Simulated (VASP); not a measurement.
# Mg in VASP: single point with PBEsol

Aim: the single point of Mg with PBEsol.

All numbers are computed with VASP 6.6.1; they aren't measurements. Logs are shortened: lines on timing, memory, paths and dates and some standing lists are left out, and cuts for length are marked.

## (1) The cell of the first run

The cell holds a molecule in a box, 1 atom: a = 15.000 Å, b = 15.500 Å, c = 16.000 Å, α = 90.00°, β = 90.00°, γ = 90.00°.

## (2) Single point, PBEsol

Contents of INCAR:

```
ALGO = Normal
EDIFF = 1E-6
ENCUT = 520
GGA = PS
GGA_COMPAT = False
ISIF = 2
ISMEAR = 0
ISYM = 0
LASPH = True
LCHARG = True
LELF = True
LREAL = False
LVHAR = True
LWAVE = False
NBANDS = 7
NELM = 120
NELMDL = -8
PREC = Accurate
SIGMA = 0.005
```

Contents of KPOINTS:

```
k-points
0
Gamma
  1 1 1
```

Contents of POSCAR:

```
Mg
1.0
   15.0000000000      0.0000000000      0.0000000000
    0.0000000000     15.5000000000      0.0000000000
    0.0000000000      0.0000000000     16.0000000000
Mg
1
Direct
    0.5000000000      0.5000000000      0.5000000000
```

Potentials or basis: VASP PAW PBE potentials, release 64 (Mg).

Run with:

```bash
cat potpaw_PBE.64/Mg/POTCAR > POTCAR
mpirun -np 1 vasp_gam > vasp.out
```

OUTCAR:

```text
EDIFF = 1E-6
   ENCUT = 520
   GGA = PS
   ISIF = 2
   ISMEAR = 0
   ISYM = 0
   LASPH = True
   LREAL = False
   NELM = 120
   NELMDL = -8
   PREC = Accurate

 ion  position               nearest neighbor table
   1  0.500  0.500  0.500-

IMPORTANT INFORMATION: All symmetrisations will be switched off!
NOSYMM: (Re-)initialisation of all symmetry stuff for point group C_1.

----------------------------------------------------------------------------------------

                                     Primitive cell

  volume of cell :    3720.0000

  direct lattice vectors                    reciprocal lattice vectors
    15.000000000  0.000000000  0.000000000     0.066666667  0.000000000  0.000000000
     0.000000000 15.500000000  0.000000000     0.000000000  0.064516129  0.000000000
     0.000000000  0.000000000 16.000000000     0.000000000  0.000000000  0.062500000

  length of vectors
    15.000000000 15.500000000 16.000000000     0.066666667  0.064516129  0.062500000

  position of ions in fractional coordinates (direct lattice)
     0.500000000  0.500000000  0.500000000

  ion indices of the primitive-cell ions
   primitive index   ion index
                 1           1

----------------------------------------------------------------------------------------

 KPOINTS: k-points

Automatic generation of k-mesh.
 Grid dimensions read from file:
 generate k-points for:    1    1    1

 Generating k-lattice:

  Cartesian coordinates                     Fractional coordinates (reciprocal lattice)
     0.066666667  0.000000000  0.000000000     1.000000000  0.000000000  0.000000000
     0.000000000  0.064516129  0.000000000     0.000000000  1.000000000  0.000000000
     0.000000000  0.000000000  0.062500000     0.000000000  0.000000000  1.000000000

  Length of vectors
     0.066666667  0.064516129  0.062500000

  Shift w.r.t. Gamma in fractional coordinates (k-lattice)
     0.000000000  0.000000000  0.000000000

 Subroutine IBZKPT returns following result:
 ===========================================

 Found      1 irreducible k-points:

 Following reciprocal coordinates:
            Coordinates               Weight
  0.000000  0.000000  0.000000      1.000000
   k-points           NKPTS =      1   k-points in BZ     NKDIM =      1   number of bands    NBANDS=      7
   number of dos      NEDOS =    301   number of ions     NIONS =      1
   total plane-waves  NPLWV = ******
   dimension x,y,z NGX =   112 NGY =  120 NGZ =  120
   dimension x,y,z NGXF=   224 NGYF=  240 NGZF=  240
   ions per type =               1
   NGX,Y,Z   is equivalent  to a cutoff of  12.41, 12.87, 12.47 a.u.
   NGXF,Y,Z  is equivalent  to a cutoff of  24.83, 25.74, 24.94 a.u.
 SYSTEM =  unknown system
   PREC   = accura    normal or accurate (medium, high low for compatibility)
   ISTART =      0    job   : 0-new  1-cont  2-samecut
   ICHARG =      2    charge: 1-file 2-atom 10-const
   ISPIN  =      1    spin polarized calculation?
   LNONCOLLINEAR =      F non collinear calculations
   LSORBIT =      F    spin-orbit coupling
   LASPH  =      T    aspherical Exc in radial PAW
   ENCUT  =  520.0 eV  38.22 Ry    6.18 a.u.  27.89 28.82 29.75*2*pi/ulx,y,z
   NELM   =    120;   NELMIN=  2; NELMDL= -8     # of ELM steps
   EDIFF  = 0.1E-05   stopping-criterion for ELM
   LREAL  =      F    real-space projection
   EDIFFG = 0.1E-04   stopping-criterion for IOM
   NSW    =      0    number of steps for IOM
   IBRION =     -1    ionic relax: 0-MD 1-quasi-New 2-CG
   NFREE  =      0    steps in history (QN), initial steepest desc. (CG)
   ISIF   =      2    stress and relaxation
   ISYM   =      0    0-nonsym 1-usesym 2-fastsym
   POTIM  = 0.5000    time-step for ionic-motion
   TEBEG  =    0.0;   TEEND  =   0.0 temperature during run
   PSTRESS=    0.0 pullay stress
   NELECT =       2.0000    total number of electrons
   NUPDOWN=      -1.0000    fix difference up-down
   EMIN   =  10.00;   EMAX   =-10.00  energy-range for DOS
   EFERMI =   0.00;   METHOD = LEGACY
   ISMEAR =     0;   SIGMA  =   0.01  broadening in eV -4-tet -1-fermi 0-gaus
   EFERMI_NEDOS =   21; number of points for ismear=-14 and -15
   IALGO  =     38    algorithm
   IMIX   =      4    mixing-type and parameters
     AMIX     =   0.40;   BMIX     =  1.00
     AMIX_MAG =   1.60;   BMIX_MAG =  1.00
  volume/ion in A,a.u.               =    3720.00     25103.80
  Fermi-wavevector in a.u.,A,eV,Ry     =   0.133118  0.251557  0.241101  0.017720
  Thomas-Fermi vector in A             =   0.777987
   LORBIT       =      0    0 simple, 1 ext, 2 COOP (PROOUT), +10 PAW based schemes
   GGA     = PS    functional components
   LHFCALC =     F    Hartree Fock is set to
   AEXX    =    0.0000 exact exchange contribution
   IVDW    =     0    specifies the selected vdW correction
   LEPSILON=     F    determine dielectric tensor
   LRPA    =     F    only Hartree local field effects (RPA)
 non-spin polarized calculation
 Gauss-broadening in eV      SIGMA  =   0.01
  energy-cutoff  :      520.00
  volume of cell :     3720.00
 maximum number of plane-waves:     50071
 NGX is ok and might be reduce to   112

 number of electron       2.0000000 magnetization

 Free energy of the ion-electron system (eV)
  ---------------------------------------------------
  ext. energy  EPLUGINS =         0.00000000
  ---------------------------------------------------
  free energy    TOTEN  =        -0.00158849 eV

  energy without entropy =       -0.00158849  energy(sigma->0) =       -0.00158849

 E-fermi :  -4.5995     XC(G=0):  -0.3109

 val. band max:       -4.6299399655   @ k =   0.0000   0.0000   0.0000
 cond. band min:      -1.2564956960   @ k =   0.0000   0.0000   0.0000
 fundamental gap:      3.3734442695
 Fermi energy:        -4.5995379669

 k-point     1 :       0.0000    0.0000    0.0000
  band No.  band energies     occupation
      1      -4.6299      2.00000
      2      -1.2565      0.00000
      3      -1.2560      0.00000
      4      -1.2554      0.00000
      5      -0.1142      0.00000
      6       0.4776      0.00000
      7       0.5084      0.00000

------------------------ aborting loop because EDIFF is reached ----------------------------------------

  FORCE on cell =-STRESS in cart. coord.  units (eV):
  Direction    XX          YY          ZZ          XY          YZ          ZX
  --------------------------------------------------------------------------------------
  -------------------------------------------------------------------------------------
  Total       -0.0006467     -0.0006036     -0.0005668      0.0000000     -0.0000001     -0.0000001
  in kB       -0.0002786     -0.0002600     -0.0002441      0.0000000     -0.0000000     -0.0000000
  external PRESSURE =      -0.0002609 kB  Pullay stress =       0.0000000 kB

 VOLUME and BASIS-vectors are now :
 -----------------------------------------------------------------------------
  energy-cutoff  :      520.00
  volume of cell :     3720.00
      direct lattice vectors                 reciprocal lattice vectors
    15.000000000  0.000000000  0.000000000     0.066666667  0.000000000  0.000000000
     0.000000000 15.500000000  0.000000000     0.000000000  0.064516129  0.000000000
     0.000000000  0.000000000 16.000000000     0.000000000  0.000000000  0.062500000

 POSITION                                       TOTAL-FORCE (eV/Angst)
 -----------------------------------------------------------------------------------
      7.50000      7.75000      8.00000        -0.000000     -0.000000     -0.000000
 -----------------------------------------------------------------------------------
    total drift:                               -0.000000     -0.000000     -0.000000

  FREE ENERGIE OF THE ION-ELECTRON SYSTEM (eV)
  ---------------------------------------------------
  free  energy   TOTEN  =        -0.0015884922 eV

  energy  without entropy=       -0.0015884922  energy(sigma->0) =       -0.00158849
```

OSZICAR:

```text
N       E                     dE             d eps       ncg     rms          rms(c)
DAV:   1     0.950660214982E+00    0.95066E+00   -0.21692E+02    14   0.959E+01
DAV:   2     0.643124657718E-02   -0.94423E+00   -0.94423E+00    28   0.808E+00
DAV:   3    -0.122336652588E-02   -0.76546E-02   -0.76546E-02    14   0.110E+00
DAV:   4    -0.158481580419E-02   -0.36145E-03   -0.36145E-03    14   0.284E-01
DAV:   5    -0.160593677036E-02   -0.21121E-04   -0.21121E-04    14   0.623E-02
DAV:   6    -0.160734653916E-02   -0.14098E-05   -0.14098E-05    28   0.178E-02
DAV:   7    -0.160734684854E-02   -0.30938E-09   -0.30967E-09    21   0.228E-04
DAV:   8    -0.160734685093E-02   -0.23874E-11   -0.25278E-11    28   0.177E-05    0.233E-02
DAV:   9    -0.159973853724E-02    0.76083E-05   -0.11830E-05    28   0.116E-02    0.149E-02
DAV:  10    -0.158879802791E-02    0.10941E-04   -0.40213E-05    28   0.212E-02    0.136E-03
DAV:  11    -0.158849222539E-02    0.30580E-06   -0.51285E-07    28   0.273E-03
   1 F= -.15884922E-02 E0= -.15884922E-02  d E =-.247731E-18
```

Wall time 4.1 min (1 thread of Intel Xeon 8259CL, shared host); peak memory 2 GiB.

What came out:

```
Free energy                     : -0.0016 eV
Gap between the frontier levels : 3.37 eV
```

Levels at points of the mesh, in eV from the valence-band top:
```
           k point  band 1  band 2  band 3  band 4  band 5  band 6
(0.00, 0.00, 0.00)    0.00    3.37    3.37    3.37    4.52    5.11
```

Caveat: the PAW data sets were made with another functional, which shifts forces and pressure a little.
